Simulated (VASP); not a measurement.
Zr3S:

```
Zr S
1.0
     5.90394    0.00000    0.00000
    -2.95197    5.11296    0.00000
     0.00000    0.00000    5.45003
Zr S
6 2
Cartesian
  -1.9500 3.3775 2.7250
  -1.0020 1.7355 0.0000
  1.9500 3.3775 0.0000
  3.9000 0.0000 2.7250
  1.0020 1.7355 2.7250
  2.0040 0.0000 0.0000
  2.9520 1.7043 4.0875
  0.0000 3.4086 1.3625
```

| Property | Result |
| --- | --- |
| Program | VASP 6.6.1 |
| Task | relaxation of cell and atoms |
| Functional | PBE |
| Potentials or basis | VASP PAW PBE potentials, release 64 (Zr_sv, S) |
| Cutoff | 600 eV |
| k mesh | 6 × 6 × 4 |
| Occupations | gaussian, width 0.1 eV |
| Spin | no spin polarisation |

At the start: pressure 11.7 GPa; volume 20.56 Å³/atom.

Question: How do energy, volume and symmetry change on relaxing?

Answer: Over 10 steps the energy falls by 114.2 meV/atom and the volume is 21.78 Å³/atom (+5.9 %); space group P6_322 (No. 182, to 0.1 Å) before and after.

The path:
```
step  energy change (eV)  largest force (eV/Å)  pressure (GPa)  volume (Å³)
   1              0.0000                1.4890           11.66       164.52
   2              0.3491                0.0460          -12.37       202.76
   3             -0.6605                0.6262           -1.80       180.18
   4             -0.6614                0.6499           -1.41       179.61
   5             -0.8082                0.4587           -0.79       177.29
   6             -0.9099                0.0125            0.86       173.05
   7             -0.9109                0.0603            0.67       173.44
   8             -0.9108                0.0456            0.73       173.31
   9             -0.9066                0.0772           -1.08       175.84
  10             -0.9134                0.0026            0.03       174.27
```

Final structure:
```xyz
8
Lattice="5.9088 0.0000 0.0000 -2.9544 5.1172 0.0000 0.0000 0.0000 5.7636" Properties=species:S:1:pos:R:3 pbc="T T T"
Zr    3.8976    3.4836    2.8818
Zr   -0.9432    1.6336    0.0000
Zr    2.0112    3.4836    0.0000
Zr    4.0225    0.0000    2.8818
Zr    0.9432    1.6336    2.8818
Zr    1.8863    0.0000    0.0000
S     2.9544    1.7057    4.3227
S     0.0000    3.4115    1.4409
```

Run time: the PBE cell relaxation behind this (8 atoms in its input) needed 13 min on one MPI rank of Intel Xeon 6975P-C (Granite Rapids). Command: `mpirun -np 1 vasp_std > vasp.out`. The host was shared with other jobs, which can slow a run.
